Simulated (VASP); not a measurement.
Wanted: the native input for a VASP 6.6.1 run.

- Task: single point
- Functional: PBE
- Potentials or basis: VASP PAW PBE potentials, release 64 (Sn_d, Sb, Te)
- Cutoff: 500 eV
- k mesh: 3 × 3 × 2
- Occupations: gaussian, width 0.2 eV
- Spin: no spin polarisation
- Dipole correction: no
- Further INCAR settings: ALGO = Normal; EDIFF = 1e-06; NBANDS = 36

The structure of Sn2Sb3Te2 lies in POSCAR:

```
Sn2Sb3Te2
1.0
    5.9347581930      0.0000000000      0.0000000000
    0.0000000000      5.9347581930      0.0000000000
    0.0000000000      0.0000000000      8.9136500612
Sn Sb Te
2 3 2
Direct
    0.5000000000      0.5000000000      0.3344776671
    0.5000000000      0.5000000000      0.6655223329
    0.0000000000      0.0000000000      0.1462416888
    0.0000000000      0.0000000000      0.8537583112
    0.0000000000      0.0000000000      0.5000000000
    0.0000000000      0.5000000000      0.5000000000
    0.5000000000      0.0000000000      0.5000000000
```

The cell was generated, and may not be a known phase.

The input as run:

INCAR

```
PREC     = Accurate       # precision mode
ENCUT    = 500            # plane-wave cutoff, eV
EDIFF    = 1E-6           # SCF threshold, eV
ISMEAR   = 0              # smearing method
SIGMA    = 0.2            # smearing width, eV
LREAL    = F              # projectors in reciprocal space
LASPH    = T              # aspherical terms in the spheres
NELM     = 120            # most SCF steps
ALGO     = Normal         # electronic algorithm
ISIF     = 2              # what is computed and relaxed
LWAVE    = F              # write WAVECAR
LCHARG   = T              # write CHGCAR
GGA      = PE             # functional
LELF     = T              # ELF
LVHAR    = T            
NBANDS   = 36             # bands
GGA_COMPAT= F
```

KPOINTS

```
regular mesh
0
Gamma
  3 3 2
```

Potentials or basis: VASP PAW PBE potentials, release 64 (Sn_d, Sb, Te).

The run is started by

```console
$ cat potpaw_PBE.64/Sn_d/POTCAR potpaw_PBE.64/Sb/POTCAR potpaw_PBE.64/Te/POTCAR > POTCAR
$ mpirun -np 1 vasp_std > vasp.out
```

Results of the run:

```
Pressure               : 0.2 GPa
Largest force          : 0.016 eV/Å
Band gap on the k mesh : zero (an odd number of electrons rules out a gap without spin polarisation)
```

Caveat: spin-orbit coupling is left out, which moves the levels of the heavy elements; an odd number of electrons without spin polarisation forces a metal; a magnetic or distorted state may lie lower.

Run time: 88 s on 1 thread of Intel Xeon 8481C, with other jobs on the host, peak memory 0.43 GiB.
